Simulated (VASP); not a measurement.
Write the native input for VASP 6.6.1 that does the following.

| Quantity | Value |
| --- | --- |
| Task | relaxation of cell and atoms |
| Functional | PBE |
| Potentials or basis | VASP PAW PBE potentials, release 64 (Mn_pv, Ag) |
| Cutoff | 600 eV |
| k mesh | 12 × 12 × 12 |
| Occupations | gaussian, width 0.1 eV |
| Spin | collinear spin, ferrimagnetic start |
| Starting moments | [4.0, 4.0, -4.0, 0.0] μB |
| Dipole correction | no |
| Further INCAR settings | ALGO = Fast; EDIFF = 1e-06; IBRION = 2; EDIFFG = -0.01; NSW = 80; ISIF = 3 |

The structure of Mn3Ag lies in POSCAR:

```
Mn3Ag
1.0
    0.0000000000      3.1142110438      3.1142110438
    3.1142110438      0.0000000000      3.1142110438
    3.1142110438      3.1142110438      0.0000000000
Mn Ag
3 1
Direct
    0.2500000000      0.2500000000      0.2500000000
    0.7500000000      0.7500000000      0.7500000000
    0.5000000000      0.5000000000      0.5000000000
    0.0000000000      0.0000000000      0.0000000000
```

The input as run:

INCAR

```
SYSTEM = Mn3Ag
  ALGO = Fast
  EDIFF = 1E-6
  EDIFFG = -0.01
  ENCUT = 600
  GGA = PE
  IBRION = 2
  ISIF = 3
  ISMEAR = 0
  ISPIN = 2
  KPAR = 4
  LASPH = .True.
  LCHARG = .False.
  LMAXMIX = 4
  LORBIT = 11
  LREAL = .False.
  LWAVE = .False.
  MAGMOM = 4 4 -4 0
  NELM = 150
  NSW = 80
  PREC = Accurate
  SIGMA = 0.1
```

KPOINTS

```
k-points
0
Gamma
  12 12 12
  0 0 0
```

Potentials or basis: VASP PAW PBE potentials, release 64 (Mn_pv, Ag).

Command:

```bash
$ cat potpaw_PBE.64/Mn_pv/POTCAR potpaw_PBE.64/Ag/POTCAR > POTCAR
$ mpirun -np 4 vasp_std > vasp.out
```

Results of the run:

- Pressure after relaxing: 0.1 GPa
- Net moment: 4.06 μB per cell
- Site moments: Mn +3.60, -3.35 (each value once); Ag +0.05 μB
- Valence electrons inside the program's atomic spheres: Mn 11.49, 11.52 (each value once); Ag 10.05

Caveat: the relaxation stopped at its first step, so nothing moved.

Run time: 4.8 min on 4 MPI ranks on Oxide Virtual Turin-like Processor, on a shared host, peak memory 0.4 GiB a rank.
